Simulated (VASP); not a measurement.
# GaN in VASP: notebook

GaN is run at these levels: LDA; tasks: single point.

All numbers are computed with VASP 6.6.1; they aren't measurements. Logs are shortened: lines on timing, memory, paths and dates and some standing lists are left out, and cuts for length are marked.

**1. The cell of the first run**

The cell holds a slab with vacuum, 2 atoms: a = 3.282 Å, b = 3.282 Å, c = 28.000 Å, α = 90.00°, β = 90.00°, γ = 120.00°.

**2. Single point, LDA**

INCAR

```
SYSTEM = GaN
PREC = Accurate
ENCUT = 520
EDIFF = 1E-6
ISMEAR = 0
SIGMA = 0.02
LREAL = .FALSE.
LASPH = .TRUE.
NELM = 120
ALGO = Normal
ISIF = 2
LWAVE = .FALSE.
LCHARG = .FALSE.
LDIPOL = .TRUE.
IDIPOL = 3
DIPOL = 0.5 0.5 0.500
NBANDS = 16
GGA_COMPAT = .FALSE.
NELMDL = -8
```

KPOINTS

```
regular mesh
0
G
  12 12 1
  0 0 0
```

POSCAR

```
GaN
1.0
    3.2820000000      0.0000000000      0.0000000000
   -1.6410000000      2.8422953752      0.0000000000
    0.0000000000      0.0000000000     28.0000000000
Ga N
1 1
Direct
    0.3333333333      0.6666666667      0.5025535714
    0.6666666667      0.3333333333      0.4974464286
```

Potentials or basis: VASP PAW LDA potentials, release 64 (Ga_d, N).

Launch:

```
> cat potpaw_LDA.64/Ga_d/POTCAR potpaw_LDA.64/N/POTCAR > POTCAR
> mpirun -np 1 vasp_std > vasp.out
```

OUTCAR:

```text
SYSTEM = GaN
   PREC = Accurate
   ENCUT = 520
   EDIFF = 1E-6
   ISMEAR = 0
   LREAL = .FALSE.
   LASPH = .TRUE.
   NELM = 120
   ISIF = 2
   NELMDL = -8

 ion  position               nearest neighbor table
   1  0.333  0.667  0.503-   2 1.90   2 1.90   2 1.90
   2  0.667  0.333  0.497-   1 1.90   1 1.90   1 1.90

  LATTYP: Found a hexagonal cell.
 ALAT       =     3.2820000000
 C/A-ratio  =     8.5313833029

  Lattice vectors:

 A1 = (   3.2820000000,   0.0000000000,   0.0000000000)
 A2 = (  -1.6410000000,   2.8422953752,   0.0000000000)
 A3 = (   0.0000000000,   0.0000000000,  28.0000000000)

Analysis of symmetry for initial positions (statically):
=====================================================================
 Subroutine PRICEL returns:
 Original cell was already a primitive cell.

 Routine SETGRP: Setting up the symmetry group for a
 hexagonal supercell.

 Subroutine GETGRP returns: Found  6 space group operations
 (whereof  6 operations were pure point group operations)
 out of a pool of 24 trial point group operations.

The static configuration has the point symmetry C_3v.

Analysis of symmetry for dynamics (positions and initial velocities):
=====================================================================
 Subroutine PRICEL returns:
 Original cell was already a primitive cell.

 Routine SETGRP: Setting up the symmetry group for a
 hexagonal supercell.

 Subroutine GETGRP returns: Found  6 space group operations
 (whereof  6 operations were pure point group operations)
 out of a pool of 24 trial point group operations.

The dynamic configuration has the point symmetry C_3v.

 Subroutine INISYM returns: Found  6 space group operations
 (whereof  6 operations are pure point group operations),
 and found     1 'primitive' translations

----------------------------------------------------------------------------------------

                                     Primitive cell

  volume of cell :     261.1956

  direct lattice vectors                    reciprocal lattice vectors
     3.282000000  0.000000000  0.000000000     0.304692261  0.175914159  0.000000000
    -1.641000000  2.842295375  0.000000000     0.000000000  0.351828318  0.000000000
     0.000000000  0.000000000 28.000000000     0.000000000  0.000000000  0.035714286

  length of vectors
     3.282000000  3.282000000 28.000000000     0.351828318  0.351828318  0.035714286

  position of ions in fractional coordinates (direct lattice)
     0.333333333  0.666666667  0.502553571
     0.666666667  0.333333333  0.497446429

  ion indices of the primitive-cell ions
   primitive index   ion index
                 1           1
                 2           2

----------------------------------------------------------------------------------------

 KPOINTS: regular mesh

Automatic generation of k-mesh.
 Grid dimensions read from file:
 generate k-points for:   12   12    1

 Generating k-lattice:

  Cartesian coordinates                     Fractional coordinates (reciprocal lattice)
     0.025391022  0.014659513  0.000000000     0.083333333 -0.000000000  0.000000000
     0.000000000  0.029319026  0.000000000     0.000000000  0.083333333  0.000000000
     0.000000000  0.000000000  0.035714286     0.000000000  0.000000000  1.000000000

  Length of vectors
     0.029319026  0.029319026  0.035714286

  Shift w.r.t. Gamma in fractional coordinates (k-lattice)
     0.000000000  0.000000000  0.000000000

 Subroutine IBZKPT returns following result:
 ===========================================

 Found     19 irreducible k-points:

 Following reciprocal coordinates:
            Coordinates               Weight
  0.000000  0.000000  0.000000      1.000000
  0.083333  0.000000  0.000000      6.000000
  0.166667  0.000000  0.000000      6.000000
  0.250000 -0.000000  0.000000      6.000000
  0.333333  0.000000  0.000000      6.000000
  0.416667  0.000000  0.000000      6.000000
[... 11 lines left out ...]
  0.333333  0.250000  0.000000     12.000000
  0.333333  0.333333  0.000000      2.000000
   k-points           NKPTS =     19   k-points in BZ     NKDIM =     19   number of bands    NBANDS=     16
   number of dos      NEDOS =    301   number of ions     NIONS =      2
   total plane-waves  NPLWV = 120960
   dimension x,y,z NGX =    24 NGY =   24 NGZ =  210
   dimension x,y,z NGXF=    48 NGYF=   48 NGZF=  420
   ions per type =               1   1
   NGX,Y,Z   is equivalent  to a cutoff of  12.16, 12.16, 12.47 a.u.
   NGXF,Y,Z  is equivalent  to a cutoff of  24.31, 24.31, 24.94 a.u.
 SYSTEM =  GaN
   PREC   = accura    normal or accurate (medium, high low for compatibility)
   ISTART =      0    job   : 0-new  1-cont  2-samecut
   ICHARG =      2    charge: 1-file 2-atom 10-const
   ISPIN  =      1    spin polarized calculation?
   LNONCOLLINEAR =      F non collinear calculations
   LSORBIT =      F    spin-orbit coupling
   LASPH  =      T    aspherical Exc in radial PAW
   ENCUT  =  520.0 eV  38.22 Ry    6.18 a.u.   6.10  6.10 52.06*2*pi/ulx,y,z
   NELM   =    120;   NELMIN=  2; NELMDL= -8     # of ELM steps
   EDIFF  = 0.1E-05   stopping-criterion for ELM
   LREAL  =      F    real-space projection
   EDIFFG = 0.1E-04   stopping-criterion for IOM
   NSW    =      0    number of steps for IOM
   IBRION =     -1    ionic relax: 0-MD 1-quasi-New 2-CG
   NFREE  =      0    steps in history (QN), initial steepest desc. (CG)
   ISIF   =      2    stress and relaxation
   ISYM   =      2    0-nonsym 1-usesym 2-fastsym
   POTIM  = 0.5000    time-step for ionic-motion
   TEBEG  =    0.0;   TEEND  =   0.0 temperature during run
   PSTRESS=    0.0 pullay stress
   NELECT =      18.0000    total number of electrons
   NUPDOWN=      -1.0000    fix difference up-down
   EMIN   =  10.00;   EMAX   =-10.00  energy-range for DOS
   EFERMI =   0.00;   METHOD = LEGACY
   ISMEAR =     0;   SIGMA  =   0.02  broadening in eV -4-tet -1-fermi 0-gaus
   EFERMI_NEDOS =   21; number of points for ismear=-14 and -15
   IALGO  =     38    algorithm
   IMIX   =      4    mixing-type and parameters
     AMIX     =   0.40;   BMIX     =  1.00
     AMIX_MAG =   1.60;   BMIX_MAG =  1.00
  volume/ion in A,a.u.               =     130.60       881.32
  Fermi-wavevector in a.u.,A,eV,Ry     =   0.671187  1.268360  6.129321  0.450492
  Thomas-Fermi vector in A             =   1.746931
   LORBIT       =      0    0 simple, 1 ext, 2 COOP (PROOUT), +10 PAW based schemes
   GGA     = CA    functional components
   LHFCALC =     F    Hartree Fock is set to
   AEXX    =    0.0000 exact exchange contribution
   IVDW    =     0    specifies the selected vdW correction
   LEPSILON=     F    determine dielectric tensor
   LRPA    =     F    only Hartree local field effects (RPA)
 non-spin polarized calculation
 Gauss-broadening in eV      SIGMA  =   0.02
  energy-cutoff  :      520.00
  volume of cell :      261.20
 maximum number of plane-waves:      7086
   NGX = 13   NGY = 13   NGZ =105

 number of electron      18.0000013 magnetization

 dipolmoment           0.000000      0.000000     -0.040636 electrons x Angstroem

 Free energy of the ion-electron system (eV)
  ---------------------------------------------------
  ext. energy  EPLUGINS =         0.00000000
  ---------------------------------------------------
  free energy    TOTEN  =       -12.74151455 eV

  energy without entropy =      -12.74151455  energy(sigma->0) =      -12.74151455

 E-fermi :  -4.6273     XC(G=0):  -1.6282

 val. band max:       -4.7857161632   @ k =   0.3333   0.3333   0.0000
 cond. band min:      -3.0638426022   @ k =   0.0000   0.0000   0.0000
 fundamental gap:      1.7218735610
 Fermi energy:        -4.6273494422

 k-point     1 :       0.0000    0.0000    0.0000
  band No.  band energies     occupation
      1     -19.7223      2.00000
      2     -18.3618      2.00000
      3     -18.3618      2.00000
      4     -18.1875      2.00000
      5     -18.1875      2.00000
      6     -17.3701      2.00000
[... 8 lines left out ...]
     15       1.7391      0.00000
     16       2.0510      0.00000

 k-point     2 :       0.0833    0.0000    0.0000
  band No.  band energies     occupation
      1     -19.6809      2.00000
      2     -18.3667      2.00000
      3     -18.3467      2.00000
      4     -18.1939      2.00000
      5     -18.1880      2.00000
      6     -17.3251      2.00000
[... 8 lines left out ...]
     15       1.8765      0.00000
     16       2.1461      0.00000

 k-point     3 :       0.1667    0.0000    0.0000
  band No.  band energies     occupation
      1     -19.5741      2.00000
      2     -18.3748      2.00000
      3     -18.3058      2.00000
      4     -18.2110      2.00000
      5     -18.1888      2.00000
      6     -17.1852      2.00000
[... 8 lines left out ...]
     15       2.2744      0.00000
     16       2.4260      0.00000

 k-point     4 :       0.2500   -0.0000    0.0000
  band No.  band energies     occupation
      1     -19.4475      2.00000
      2     -18.3731      2.00000
      3     -18.2535      2.00000
      4     -18.2337      2.00000
      5     -18.1849      2.00000
      6     -16.9397      2.00000
[... 8 lines left out ...]
     15       2.8262      0.00000
     16       2.9181      0.00000

 k-point     5 :       0.3333    0.0000    0.0000
  band No.  band energies     occupation
      1     -19.3484      2.00000
      2     -18.3577      2.00000
      3     -18.2550      2.00000
      4     -18.2219      2.00000
      5     -18.1589      2.00000
      6     -16.6007      2.00000
[... 8 lines left out ...]
     15       3.5345      0.00000
     16       3.6713      0.00000

 k-point     6 :       0.4167    0.0000    0.0000
  band No.  band energies     occupation
      1     -19.2947      2.00000
      2     -18.3402      2.00000
      3     -18.2685      2.00000
      4     -18.2162      2.00000
      5     -18.1213      2.00000
      6     -16.2590      2.00000
[... 8 lines left out ...]
     15       4.4941      0.00000
     16       4.6375      0.00000

 k-point     7 :       0.5000   -0.0000    0.0000
  band No.  band energies     occupation
      1     -19.2789      2.00000
      2     -18.3335      2.00000
      3     -18.2724      2.00000
      4     -18.2157      2.00000
      5     -18.1057      2.00000
      6     -16.1039      2.00000
[... 8 lines left out ...]
     15       5.2224      0.00000
     16       5.3322      0.00000

 k-point     8 :       0.0833    0.0833    0.0000
  band No.  band energies     occupation
      1     -19.6068      2.00000
      2     -18.3743      2.00000
      3     -18.3178      2.00000
      4     -18.2053      2.00000
      5     -18.1890      2.00000
      6     -17.2324      2.00000
[... 8 lines left out ...]
     15       2.1480      0.00000
     16       2.3339      0.00000

 k-point     9 :       0.1667    0.0833    0.0000
  band No.  band energies     occupation
      1     -19.4900      2.00000
      2     -18.3798      2.00000
      3     -18.2700      2.00000
      4     -18.2242      2.00000
      5     -18.1885      2.00000
      6     -17.0372      2.00000
[... 8 lines left out ...]
     15       2.6583      0.00000
     16       2.7137      0.00000
[... 77 lines left out ...]
 k-point    14 :       0.2500    0.1667    0.0000
  band No.  band energies     occupation
      1     -19.3047      2.00000
      2     -18.3748      2.00000
      3     -18.2583      2.00000
      4     -18.2225      2.00000
      5     -18.1481      2.00000
      6     -16.4362      2.00000
[... 8 lines left out ...]
     15       3.7838      0.00000
     16       3.9965      0.00000

 k-point    15 :       0.3333    0.1667    0.0000
  band No.  band energies     occupation
      1     -19.2556      2.00000
      2     -18.3613      2.00000
      3     -18.2685      2.00000
      4     -18.2245      2.00000
      5     -18.1229      2.00000
      6     -16.1044      2.00000
[... 8 lines left out ...]
     15       4.6723      0.00000
     16       4.9697      0.00000

 k-point    16 :       0.4167    0.1667    0.0000
  band No.  band energies     occupation
      1     -19.2402      2.00000
      2     -18.3546      2.00000
      3     -18.2721      2.00000
      4     -18.2258      2.00000
      5     -18.1143      2.00000
      6     -15.9585      2.00000
[... 8 lines left out ...]
     15       5.5664      0.00000
     16       5.7165      0.00000

 k-point    17 :       0.2500    0.2500    0.0000
  band No.  band energies     occupation
      1     -19.2473      2.00000
      2     -18.3728      2.00000
      3     -18.2650      2.00000
      4     -18.2287      2.00000
      5     -18.1278      2.00000
      6     -16.1045      2.00000
[... 8 lines left out ...]
     15       4.4918      0.00000
     16       4.8632      0.00000

 k-point    18 :       0.3333    0.2500    0.0000
  band No.  band energies     occupation
      1     -19.2170      2.00000
      2     -18.3685      2.00000
      3     -18.2675      2.00000
      4     -18.2348      2.00000
      5     -18.1197      2.00000
      6     -15.8722      2.00000
[... 8 lines left out ...]
     15       5.4761      0.00000
     16       5.8933      0.00000

 k-point    19 :       0.3333    0.3333    0.0000
  band No.  band energies     occupation
      1     -19.2022      2.00000
      2     -18.3715      2.00000
      3     -18.2648      2.00000
      4     -18.2410      2.00000
      5     -18.1202      2.00000
      6     -15.7797      2.00000
[... 8 lines left out ...]
     15       6.4642      0.00000
     16       6.5851      0.00000

------------------------ aborting loop because EDIFF is reached ----------------------------------------

 vacuum level on the upper side and lower side of the slab       (xc-potential included)        -0.394         0.379

  FORCE on cell =-STRESS in cart. coord.  units (eV):
  Direction    XX          YY          ZZ          XY          YZ          ZX
  --------------------------------------------------------------------------------------
  -------------------------------------------------------------------------------------
  Total       -3.9563529     -3.9563529     -0.1059682      0.0000000     -0.0000000      0.0000000
  in kB      -24.2683240    -24.2683240     -0.6500106      0.0000000     -0.0000000      0.0000000
  external PRESSURE =     -16.3955529 kB  Pullay stress =       0.0000000 kB

 VOLUME and BASIS-vectors are now :
 -----------------------------------------------------------------------------
  energy-cutoff  :      520.00
  volume of cell :      261.20
      direct lattice vectors                 reciprocal lattice vectors
     3.282000000  0.000000000  0.000000000     0.304692261  0.175914159  0.000000000
    -1.641000000  2.842295375  0.000000000     0.000000000  0.351828318  0.000000000
     0.000000000  0.000000000 28.000000000     0.000000000  0.000000000  0.035714286

 POSITION                                       TOTAL-FORCE (eV/Angst)
 -----------------------------------------------------------------------------------
     -0.00000      1.89486     14.07150        -0.000000      0.000000     -0.663755
      1.64100      0.94743     13.92850         0.000000      0.000000      0.663755
 -----------------------------------------------------------------------------------
    total drift:                               -0.000002      0.000001     -0.000653

  FREE ENERGIE OF THE ION-ELECTRON SYSTEM (eV)
  ---------------------------------------------------
  free  energy   TOTEN  =       -12.7415145533 eV

  energy  without entropy=      -12.7415145533  energy(sigma->0) =      -12.74151455

 vacuum level on the upper side and lower side of the slab         0.522         1.311
```

Wall time 3.1 min (1 thread of AMD EPYC (Zen 3), shared host); peak memory 0.27 GiB.

What came out:

```
Free energy            : -12.7415 eV
Largest force          : 0.664 eV/Å
Band gap on the k mesh : 1.72 eV (least direct gap 2.18 eV)
```

Forces in eV/Å, atoms in the order of the input:
```
Ga   0.000  0.000 -0.664
N    0.000  0.000  0.664
```

Levels at points of the mesh, in eV from the valence-band top:
```
           k point  band 7  band 8  band 9  band 10  band 11  band 12
(0.00, 0.00, 0.00)   -2.45   -0.45   -0.45     1.72     4.76     5.46
(0.50, 0.00, 0.00)   -6.00   -2.06   -0.33     4.15     4.88     8.02
```

(Part 1 of 2 ends here.)

The gap in the log of VASP goes by the Fermi energy; the results here count the filled bands.